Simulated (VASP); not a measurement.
Here is a VASP 6.6.1 calculation.

The input INCAR:

```
PREC = Accurate ; ENCUT = 520
EDIFF = 1E-6 ; ISMEAR = 1
SIGMA = 0.1 ; LREAL = False
LASPH = True ; NELM = 120
ALGO = Normal ; ISIF = 2
LWAVE = False ; LCHARG = False
LDIPOL = True ; IDIPOL = 3
DIPOL = 0.5 0.5 0.369 ; GGA = PE
NBANDS = 33 ; GGA_COMPAT = False
NELMDL = -8
```

Contents of KPOINTS:

```
Automatic mesh
0
Gamma
  12 12 1
```

File POSCAR:

```
TiC
1.0
    3.0638666977      0.0000000000      0.0000000000
    0.0000000000      3.0638666977      0.0000000000
    0.0000000000      0.0000000000     22.0044958418
Ti C
3 3
Direct
    0.0000000000      0.0000000000      0.2726715505
    0.5000000000      0.5000000000      0.3697278739
    0.0000000000      0.0000000000      0.4645289408
    0.5000000000      0.5000000000      0.2726715505
    0.0000000000      0.0000000000      0.3682651027
    0.5000000000      0.5000000000      0.4675355565
```

Potentials or basis: VASP PAW PBE potentials, release 64 (Ti_sv, C).

Launch:

```sh
$ cat potpaw_PBE.64/Ti_sv/POTCAR potpaw_PBE.64/C/POTCAR > POTCAR
$ mpirun -np 1 vasp_std > vasp.out
```

Question: Predict the band gap on the k mesh.

Answer: Zero (bands 24 and 25 overlap by 0.57 eV).

Question: Predict the largest force.

Answer: 0.952 eV/Å.

Forces on the atoms (eV/Å):
```
Ti   0.000  0.000  0.952
Ti   0.000  0.000 -0.283
Ti   0.000  0.000 -0.441
C    0.000  0.000 -0.885
C    0.000  0.000  0.296
C    0.000  0.000  0.361
```

Time and hardware: the PBE single point behind this (6 atoms in its input) took 4.9 min of wall time on one MPI rank of Intel Xeon (Emerald Rapids). The host was shared with other jobs.
